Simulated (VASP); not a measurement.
Set up this calculation in VASP 6.6.1, as the native input.

* Task: single point
* Functional: PBE
* Potentials or basis: VASP PAW PBE potentials, release 64 (Zn, O)
* Cutoff: 600 eV
* k mesh: 6 × 6 × 6
* Occupations: gaussian, width 0.2 eV
* Spin: no spin polarisation
* Dipole correction: no
* Further INCAR settings: ALGO = Normal; EDIFF = 1e-06; NBANDS = 29

The structure of Zn3O lies in POSCAR:

```
Zn3O
1.0
   -1.6509887612      1.6509887612      5.0520828614
    1.6509887612     -1.6509887612      5.0520828614
    1.6509887612      1.6509887612     -5.0520828614
Zn O
3 1
Direct
    0.7500000000      0.2500000000      0.5000000000
    0.2500000000      0.7500000000      0.5000000000
    0.5000000000      0.5000000000      0.0000000000
    0.0000000000      0.0000000000      0.0000000000
```

The cell was generated, and may not be a known phase.

One way to write it, as run:

INCAR

```
SYSTEM = Zn3O
PREC     = Accurate       ! precision mode
ENCUT    = 600            ! plane-wave cutoff, eV
EDIFF    = 1E-6           ! SCF threshold, eV
ISMEAR   = 0              ! smearing method
SIGMA    = 0.2            ! smearing width, eV
LREAL    = .FALSE.        ! projectors in reciprocal space
LASPH    = .TRUE.         ! aspherical terms in the spheres
NELM     = 120            ! most SCF steps
ALGO     = Normal         ! electronic algorithm
ISIF     = 2              ! what is computed and relaxed
LWAVE    = .FALSE.        ! write WAVECAR
LCHARG   = .FALSE.        ! write CHGCAR
GGA      = PE             ! functional
NBANDS   = 29             ! bands
GGA_COMPAT= .FALSE.
```

KPOINTS

```
regular mesh
0
G
  6 6 6
  0 0 0
```

Potentials or basis: VASP PAW PBE potentials, release 64 (Zn, O).

Command:

```console
$ cat potpaw_PBE.64/Zn/POTCAR potpaw_PBE.64/O/POTCAR > POTCAR
$ mpirun -np 1 vasp_std > vasp.out
```

It gave:

The pressure is 0.6 GPa and the band gap on the k mesh is zero (bands 21 and 22 overlap by 0.40 eV).

Caveat: semilocal functionals underestimate gaps, and a narrow one can read as zero.

It took 96 s on 1 thread of Intel Xeon 8481C, on a shared host, peak memory 0.33 GiB.
